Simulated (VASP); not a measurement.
# Fe (P6_3/mmc) in VASP: notebook

Runs on Fe. Level: r2SCAN. Tasks: single point.

Program: VASP 6.6.1. These are calculated values, not measurements. Logs are shortened: lines on timing, memory, paths and dates and some standing lists are left out, and cuts for length are marked.

## 1. The cell of the first run

Symmetry: P6_3/mmc, No. 194, hexagonal system. The conventional cell has a = 2.532 Å, b = 2.532 Å, c = 4.381 Å, α = 90.00°, β = 90.00°, γ = 120.00°. Within 3.3 Å of Fe (site symmetry -6m2) lie 12 Fe at 2.53 to 2.63 Å.

This isn't the form of Fe at room conditions, which is bcc.

## 2. Single point, r2SCAN, collinear spin, ferromagnetic start

POSCAR

```
Fe
1.0
    2.5316988549      0.0000000000      0.0000000000
   -1.2658494275      2.1925155231      0.0000000000
    0.0000000000      0.0000000000      4.3805589517
Fe
2
Direct
    0.3333333333      0.6666666667      0.2500000000
    0.6666666667      0.3333333333      0.7500000000
```

INCAR.step1

```
  PREC = Accurate
  ENCUT = 520
  ISMEAR = 0
  SIGMA = 0.1
  LREAL = F
  LASPH = T
  NELM = 150
  ISPIN = 2
  MAGMOM = 3.08 3.08
  LMAXMIX = 4
  NBANDS = 19
  GGA = PE
  ALGO = Normal
  EDIFF = 1E-4
  LWAVE = T
  LCHARG = F
```

INCAR.step2

```
  PREC = Accurate
  ENCUT = 520
  EDIFF = 1E-6
  ISMEAR = 0
  SIGMA = 0.1
  LREAL = F
  LASPH = T
  NELM = 150
  ALGO = Normal
  ISIF = 2
  LWAVE = F
  LCHARG = F
  ISPIN = 2
  MAGMOM = 3.08 3.08
  LORBIT = 11
  LMAXMIX = 4
  METAGGA = R2SCAN
  LMIXTAU = T
  NBANDS = 19
  ISTART = 1
```

KPOINTS

```
regular mesh
0
Gamma
  12 12 6
```

Potentials or basis: VASP PAW PBE potentials, release 64 (Fe).

The run is started by

```bash
cat potpaw_PBE.64/Fe/POTCAR > POTCAR
cp INCAR.step1 INCAR
mpirun -np 1 vasp_std > vasp.out
cp INCAR.step2 INCAR
mpirun -np 1 vasp_std > vasp.out
```

OUTCAR:

```text
PREC = Accurate
   ENCUT = 520
   EDIFF = 1E-6
   ISMEAR = 0
   LREAL = F
   LASPH = T
   NELM = 150
   ISIF = 2
   ISPIN = 2
   LORBIT = 11
   METAGGA = R2SCAN
   ISTART = 1

 ion  position               nearest neighbor table
   1  0.333  0.667  0.250-   2 2.63   2 2.63   2 2.63   2 2.63   2 2.63   2 2.63
   2  0.667  0.333  0.750-   1 2.63   1 2.63   1 2.63   1 2.63   1 2.63   1 2.63

  LATTYP: Found a hexagonal cell.
 ALAT       =     2.5316988549
 C/A-ratio  =     1.7302843674

  Lattice vectors:

 A1 = (   2.5316988549,   0.0000000000,   0.0000000000)
 A2 = (  -1.2658494275,   2.1925155231,   0.0000000000)
 A3 = (   0.0000000000,   0.0000000000,   4.3805589517)

Analysis of symmetry for initial positions (statically):
=====================================================================
 Subroutine PRICEL returns:
 Original cell was already a primitive cell.

 Routine SETGRP: Setting up the symmetry group for a
 hexagonal supercell.

 Subroutine GETGRP returns: Found 24 space group operations
 (whereof 12 operations were pure point group operations)
 out of a pool of 24 trial point group operations.

The static configuration has the point symmetry D_3d.
 The point group associated with its full space group is D_6h.

Analysis of symmetry for dynamics (positions and initial velocities):
=====================================================================
 Subroutine PRICEL returns:
 Original cell was already a primitive cell.

 Routine SETGRP: Setting up the symmetry group for a
 hexagonal supercell.

 Subroutine GETGRP returns: Found 24 space group operations
 (whereof 12 operations were pure point group operations)
 out of a pool of 24 trial point group operations.

The dynamic configuration has the point symmetry D_3d.
 The point group associated with its full space group is D_6h.

Analysis of structural, dynamic, and magnetic symmetry:
=====================================================================
 Subroutine PRICEL returns:
 Original cell was already a primitive cell.

 Routine SETGRP: Setting up the symmetry group for a
 hexagonal supercell.

 Subroutine GETGRP returns: Found 24 space group operations
 (whereof 12 operations were pure point group operations)
 out of a pool of 24 trial point group operations.

The overall configuration has the point symmetry D_3d.
 The point group associated with its full space group is D_6h.

 Subroutine INISYM returns: Found 24 space group operations
 (whereof 12 operations are pure point group operations),
 and found     1 'primitive' translations

----------------------------------------------------------------------------------------

                                     Primitive cell

  volume of cell :      24.3156

  direct lattice vectors                    reciprocal lattice vectors
     2.531698855  0.000000000  0.000000000     0.394991686  0.228048556  0.000000000
    -1.265849428  2.192515523  0.000000000     0.000000000  0.456097113  0.000000000
     0.000000000  0.000000000  4.380558952     0.000000000  0.000000000  0.228281370

  length of vectors
     2.531698855  2.531698855  4.380558952     0.456097113  0.456097113  0.228281370

  position of ions in fractional coordinates (direct lattice)
     0.333333333  0.666666667  0.250000000
     0.666666667  0.333333333  0.750000000

  ion indices of the primitive-cell ions
   primitive index   ion index
                 1           1
                 2           2

----------------------------------------------------------------------------------------

 KPOINTS: regular mesh

Automatic generation of k-mesh.
 Grid dimensions read from file:
 generate k-points for:   12   12    6

 Generating k-lattice:

  Cartesian coordinates                     Fractional coordinates (reciprocal lattice)
     0.032915974  0.019004046  0.000000000     0.083333333  0.000000000  0.000000000
     0.000000000  0.038008093  0.000000000     0.000000000  0.083333333  0.000000000
     0.000000000  0.000000000  0.038046895     0.000000000  0.000000000  0.166666667

  Length of vectors
     0.038008093  0.038008093  0.038046895

  Shift w.r.t. Gamma in fractional coordinates (k-lattice)
     0.000000000  0.000000000  0.000000000

 Subroutine IBZKPT returns following result:
 ===========================================

 Found     76 irreducible k-points:

 Following reciprocal coordinates:
            Coordinates               Weight
  0.000000  0.000000  0.000000      1.000000
  0.083333  0.000000  0.000000      6.000000
  0.166667  0.000000  0.000000      6.000000
  0.250000 -0.000000  0.000000      6.000000
  0.333333 -0.000000  0.000000      6.000000
  0.416667 -0.000000  0.000000      6.000000
[... 16 lines left out ...]
  0.250000 -0.000000  0.166667     12.000000
  0.333333 -0.000000  0.166667     12.000000
 [... further k-points ...]
   k-points           NKPTS =     76   k-points in BZ     NKDIM =     76   number of bands    NBANDS=     19
   number of dos      NEDOS =    301   number of ions     NIONS =      2
   total plane-waves  NPLWV =  14400
   dimension x,y,z NGX =    20 NGY =   20 NGZ =   36
   dimension x,y,z NGXF=    40 NGYF=   40 NGZF=   72
   ions per type =               2
   NGX,Y,Z   is equivalent  to a cutoff of  13.13, 13.13, 13.66 a.u.
   NGXF,Y,Z  is equivalent  to a cutoff of  26.27, 26.27, 27.32 a.u.
 SYSTEM =  unknown system
   PREC   = accura    normal or accurate (medium, high low for compatibility)
   ISTART =      1    job   : 0-new  1-cont  2-samecut
   ICHARG =      0    charge: 1-file 2-atom 10-const
   ISPIN  =      2    spin polarized calculation?
   LNONCOLLINEAR =      F non collinear calculations
   LSORBIT =      F    spin-orbit coupling
   LASPH  =      T    aspherical Exc in radial PAW
   ENCUT  =  520.0 eV  38.22 Ry    6.18 a.u.   4.71  4.71  8.14*2*pi/ulx,y,z
   NELM   =    150;   NELMIN=  2; NELMDL=  0     # of ELM steps
   EDIFF  = 0.1E-05   stopping-criterion for ELM
   LREAL  =      F    real-space projection
   EDIFFG = 0.1E-04   stopping-criterion for IOM
   NSW    =      0    number of steps for IOM
   IBRION =     -1    ionic relax: 0-MD 1-quasi-New 2-CG
   NFREE  =      0    steps in history (QN), initial steepest desc. (CG)
   ISIF   =      2    stress and relaxation
   ISYM   =      2    0-nonsym 1-usesym 2-fastsym
   POTIM  = 0.5000    time-step for ionic-motion
   TEBEG  =    0.0;   TEEND  =   0.0 temperature during run
   PSTRESS=    0.0 pullay stress
   NELECT =      16.0000    total number of electrons
   NUPDOWN=      -1.0000    fix difference up-down
   EMIN   =  10.00;   EMAX   =-10.00  energy-range for DOS
   EFERMI =   0.00;   METHOD = LEGACY
   ISMEAR =     0;   SIGMA  =   0.10  broadening in eV -4-tet -1-fermi 0-gaus
   EFERMI_NEDOS =   21; number of points for ismear=-14 and -15
   IALGO  =     38    algorithm
   IMIX   =      4    mixing-type and parameters
     AMIX     =   0.40;   BMIX     =  1.00
     AMIX_MAG =   1.60;   BMIX_MAG =  1.00
  volume/ion in A,a.u.               =      12.16        82.04
  Fermi-wavevector in a.u.,A,eV,Ry     =   1.423924  2.690826 27.586614  2.027559
  Thomas-Fermi vector in A             =   2.544470
   LORBIT       =     11    0 simple, 1 ext, 2 COOP (PROOUT), +10 PAW based schemes
   METAGGA = R2SCAN    functional components
   LHFCALC =     F    Hartree Fock is set to
   AEXX    =    0.0000 exact exchange contribution
   IVDW    =     0    specifies the selected vdW correction
   LEPSILON=     F    determine dielectric tensor
   LRPA    =     F    only Hartree local field effects (RPA)
 spin polarized calculation
 Gauss-broadening in eV      SIGMA  =   0.10
  energy-cutoff  :      520.00
  volume of cell :       24.32
 maximum number of plane-waves:       681
 NGX is ok and might be reduce to    20

 number of electron      15.9999996 magnetization       5.5413359

 Free energy of the ion-electron system (eV)
  ---------------------------------------------------
  ext. energy  EPLUGINS =         0.00000000
  ---------------------------------------------------
  free energy    TOTEN  =       -28.40388036 eV

  energy without entropy =      -28.39468839  energy(sigma->0) =      -28.39928438

 E-fermi :   5.6243     XC(G=0): -13.7940

 val. band max:        5.6223909013   @ k =   0.0833   0.0833   0.1667
 cond. band min:       5.6440533595   @ k =   0.1667   0.1667   0.1667
 fundamental gap:      0.0216624582
 Fermi energy:         5.6243361316

 spin component 1

 k-point     1 :       0.0000    0.0000    0.0000
  band No.  band energies     occupation
      1      -3.2456      1.00000
      2       0.0864      1.00000
      3       2.2123      1.00000
      4       2.3179      1.00000
      5       2.3179      1.00000
      6       2.5451      1.00000
[... 11 lines left out ...]
     18      30.3185      0.00000
     19      31.3293      0.00000
[... 485 lines left out ...]
 k-point    24 :       0.3333   -0.0000    0.1667
  band No.  band energies     occupation
      1      -0.2131      1.00000
      2       0.6334      1.00000
      3       0.9571      1.00000
      4       1.6886      1.00000
      5       2.4832      1.00000
      6       2.5442      1.00000
[... 11 lines left out ...]
     18      27.5048      0.00000
     19      28.1162      0.00000

 [... further k-points ...]

 spin component 2

 k-point     1 :       0.0000    0.0000    0.0000
  band No.  band energies     occupation
      1      -3.6354      1.00000
      2       1.4457      1.00000
      3       4.2341      1.00000
      4       5.0247      1.00000
      5       5.9450      0.00000
      6       5.9450      0.00000
[... 11 lines left out ...]
     18      32.1308      0.00000
     19      32.7064      0.00000
[... 485 lines left out ...]
 k-point    24 :       0.3333   -0.0000    0.1667
  band No.  band energies     occupation
      1       0.1242      1.00000
      2       2.8237      1.00000
      3       3.4847      1.00000
      4       4.4224      1.00000
      5       5.1924      1.00000
      6       6.0579      0.00000
[... 11 lines left out ...]
     18      27.8505      0.00000
     19      29.2681      0.00000

 [... further k-points ...]

------------------------ aborting loop because EDIFF is reached ----------------------------------------

  FORCE on cell =-STRESS in cart. coord.  units (eV):
  Direction    XX          YY          ZZ          XY          YZ          ZX
  --------------------------------------------------------------------------------------
  -------------------------------------------------------------------------------------
  Total       -0.0173871     -0.0173871      0.0331561      0.0000000     -0.0000000      0.0000000
  in kB       -1.1456535     -1.1456535      2.1846911      0.0000000     -0.0000000      0.0000000
  external PRESSURE =      -0.0355386 kB  Pullay stress =       0.0000000 kB

 VOLUME and BASIS-vectors are now :
 -----------------------------------------------------------------------------
  energy-cutoff  :      520.00
  volume of cell :       24.32
      direct lattice vectors                 reciprocal lattice vectors
     2.531698855  0.000000000  0.000000000     0.394991686  0.228048556  0.000000000
    -1.265849428  2.192515523  0.000000000     0.000000000  0.456097113  0.000000000
     0.000000000  0.000000000  4.380558952     0.000000000  0.000000000  0.228281370

 POSITION                                       TOTAL-FORCE (eV/Angst)
 -----------------------------------------------------------------------------------
     -0.00000      1.46168      1.09514         0.000000      0.000000      0.000000
      1.26585      0.73084      3.28542        -0.000000     -0.000000      0.000000
 -----------------------------------------------------------------------------------
    total drift:                               -0.000000      0.000000     -0.000000

  FREE ENERGIE OF THE ION-ELECTRON SYSTEM (eV)
  ---------------------------------------------------
  free  energy   TOTEN  =       -28.4038803641 eV

  energy  without entropy=      -28.3946883927  energy(sigma->0) =      -28.39928438

 total charge

# of ion       s       p       d       tot
------------------------------------------
    1        0.480   0.518   6.154   7.152
    2        0.480   0.518   6.154   7.152
--------------------------------------------------
tot          0.959   1.036  12.308  14.304

 magnetization (x)

# of ion       s       p       d       tot
------------------------------------------
    1       -0.010  -0.076   2.900   2.814
    2       -0.010  -0.076   2.900   2.814
--------------------------------------------------
tot         -0.019  -0.153   5.800   5.628
```

Run time: 4.3 min. Hardware: 1 thread of Intel Xeon 6975P-C (Granite Rapids), shared host; peak memory 0.19 GiB.

What came out:

```
Free energy                                           : -28.4039 eV
Pressure                                              : 0.0 GPa
Net moment                                            : 5.54 μB per cell
Site moments                                          : Fe +2.81 μB
Valence electrons inside the program's atomic spheres : Fe 7.15
```

Stress tensor (GPa, compression positive):
```
-0.11  0.00  0.00
 0.00 -0.11  0.00
 0.00  0.00  0.22
```

Levels at points of the mesh, in eV from the Fermi level:
Spin up:
| k point | band 7 | band 8 | band 9 | band 10 | band 11 | band 12 | band 13 | band 14 | band 15 | band 16 |
| --- | --- | --- | --- | --- | --- | --- | --- | --- | --- | --- |
| (0.00, 0.00, 0.00) | -3.08 | -2.63 | -2.63 | -1.81 | -1.81 | -1.00 | 4.82 | 22.09 | 22.32 | 24.69 |
| (0.50, 0.00, 0.00) | -2.66 | -1.71 | -1.32 | -1.23 | 0.99 | 3.01 | 8.57 | 9.21 | 11.49 | 12.70 |
| (0.00, 0.00, 0.50) | -3.33 | -3.33 | -2.07 | -2.07 | -2.07 | -2.07 | 12.51 | 12.51 | 22.73 | 22.73 |
| (0.50, 0.00, 0.50) | -1.62 | -1.62 | -1.27 | -1.27 | 1.30 | 1.30 | 6.70 | 6.70 | 17.48 | 17.48 |
Spin down:
```
           k point  band 3  band 4  band 5  band 6  band 7  band 8
(0.00, 0.00, 0.00)   -1.39   -0.60    0.32    0.32    0.65    0.65
(0.50, 0.00, 0.00)   -2.29   -1.69   -0.04    0.08    0.89    2.82
(0.00, 0.00, 0.50)   -1.26   -1.26    0.37    0.37    0.37    0.37
(0.50, 0.00, 0.50)   -1.68   -1.68    0.43    0.43    1.87    1.87
```

Caveat: the PAW data sets were made with another functional, which shifts forces and pressure a little.

## 3. Single point, r2SCAN, collinear spin, ferromagnetic start

This run uses another cell than the first one, of 12.26 Å³/atom.

POSCAR

```
Fe
1.0
    2.5408870507      0.0000000000      0.0000000000
   -1.2704435254      2.2004727340      0.0000000000
    0.0000000000      0.0000000000      4.3842603663
Fe
2
Direct
    0.3333333333      0.6666666667      0.2500000000
    0.6666666667      0.3333333333      0.7500000000
```

INCAR.step1

```
ALGO     = Normal         # electronic algorithm
EDIFF    = 1E-4           # SCF threshold, eV
ENCUT    = 520            # plane-wave cutoff, eV
GGA      = PE             # functional
ISMEAR   = 0              # smearing method
ISPIN    = 2              # spin polarisation
LASPH    = T              # aspherical terms in the spheres
LCHARG   = F              # write CHGCAR
LMAXMIX  = 4              # l up to which the mixer works
LREAL    = F              # projectors in reciprocal space
LWAVE    = T              # write WAVECAR
MAGMOM   = 3.16 3.16      # initial moments
NBANDS   = 19             # bands
NELM     = 150            # most SCF steps
PREC     = Accurate       # precision mode
SIGMA    = 0.1            # smearing width, eV
```

INCAR.step2

```
ALGO     = Normal         # electronic algorithm
EDIFF    = 1E-7           # SCF threshold, eV
ENCUT    = 520            # plane-wave cutoff, eV
ISIF     = 2              # what is computed and relaxed
ISMEAR   = 0              # smearing method
ISPIN    = 2              # spin polarisation
ISTART   = 1            
LASPH    = T              # aspherical terms in the spheres
LCHARG   = F              # write CHGCAR
LMAXMIX  = 4              # l up to which the mixer works
LMIXTAU  = T            
LORBIT   = 11             # projections on sites
LREAL    = F              # projectors in reciprocal space
LWAVE    = F              # write WAVECAR
MAGMOM   = 3.16 3.16      # initial moments
METAGGA  = R2SCAN         # meta-GGA
NBANDS   = 19             # bands
NELM     = 150            # most SCF steps
PREC     = Accurate       # precision mode
SIGMA    = 0.1            # smearing width, eV
```

KPOINTS

```
k-points
0
Gamma
  18 18 10
```

Potentials or basis: VASP PAW PBE potentials, release 64 (Fe).

The run is started by

```bash
cat potpaw_PBE.64/Fe/POTCAR > POTCAR
cp INCAR.step1 INCAR
mpirun -np 1 vasp_std > vasp.out
cp INCAR.step2 INCAR
mpirun -np 1 vasp_std > vasp.out
```

Run time: 13 min. Hardware: 1 thread of Intel Xeon 6975P-C (Granite Rapids), shared host; peak memory 0.27 GiB.

It converged, with:

| Quantity | Value |
| --- | --- |
| Free energy | -28.3948 eV |
| Pressure | -0.4 GPa |
| Net moment | 5.63 μB per cell |
| Site moments | Fe +2.86 μB |
| Valence electrons inside the program's atomic spheres | Fe 7.13 |

Stress tensor (GPa, compression positive):
```
-0.47  0.00  0.00
 0.00 -0.47  0.00
 0.00  0.00 -0.10
```

Levels at points of the mesh, in eV from the Fermi level:
Spin up:
| k point | band 8 | band 9 | band 10 | band 11 | band 12 | band 13 | band 14 | band 15 |
| --- | --- | --- | --- | --- | --- | --- | --- | --- |
| (0.00, 0.00, 0.00) | -2.68 | -2.68 | -1.86 | -1.86 | -0.98 | 4.76 | 21.96 | 22.30 |
| (0.50, 0.00, 0.00) | -1.76 | -1.40 | -1.30 | 0.93 | 2.93 | 8.50 | 9.12 | 11.40 |
| (0.00, 0.00, 0.50) | -3.37 | -2.13 | -2.13 | -2.13 | -2.13 | 12.47 | 12.47 | 22.60 |
| (0.50, 0.00, 0.50) | -1.67 | -1.34 | -1.34 | 1.25 | 1.25 | 6.58 | 6.58 | 17.41 |
Spin down:
```
           k point  band 2  band 3  band 4  band 5  band 6  band 7  band 8  band 9
(0.00, 0.00, 0.00)   -4.13   -1.35   -0.56    0.34    0.34    0.66    0.66    1.94
(0.50, 0.00, 0.00)   -2.96   -2.24   -1.69   -0.02    0.11    0.89    2.80    2.92
(0.00, 0.00, 0.50)   -7.09   -1.22   -1.22    0.38    0.38    0.38    0.38    2.58
(0.50, 0.00, 0.50)   -3.30   -1.65   -1.65    0.43    0.43    1.87    1.87    2.87
```

Caveat: the PAW data sets were made with another functional, which shifts forces and pressure a little.
